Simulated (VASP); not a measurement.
Input of a VASP 6.6.1 run:

The input INCAR:

```
PREC = Accurate
ENCUT = 520
EDIFF = 1E-6
ISMEAR = 0
SIGMA = 0.1
LREAL = F
LASPH = T
NELM = 60
ALGO = Fast
ISIF = 2
LWAVE = F
LCHARG = F
GGA = PS
NBANDS = 12
```

Contents of KPOINTS:

```
Automatic mesh
0
Gamma
  28 28 28
```

The input POSCAR:

```
Mn
1.0
    0.0000000000      1.7300243438      1.7300243438
    1.7300243438      0.0000000000      1.7300243438
    1.7300243438      1.7300243438      0.0000000000
Mn
1
Direct
    0.5000000000      0.5000000000      0.5000000000
```

Potentials or basis: VASP PAW PBE potentials, release 64 (Mn_pv).

Command:

```console
$ cat potpaw_PBE.64/Mn_pv/POTCAR > POTCAR
$ mpirun -np 1 vasp_std > vasp.out
```

**Question.** Estimate the pressure.

**Answer.** 0.0 GPa.

Caveat: the PAW data sets were made with another functional, which shifts forces and pressure a little; the run has no spin polarisation. Spin polarisation is off, so any magnetic state and its effect on volume and gap are missing.

Run time: the PBEsol single point behind this needed 28 s (wall time) on one MPI rank of Intel Xeon 6975P-C (Granite Rapids). The host was shared with other jobs.
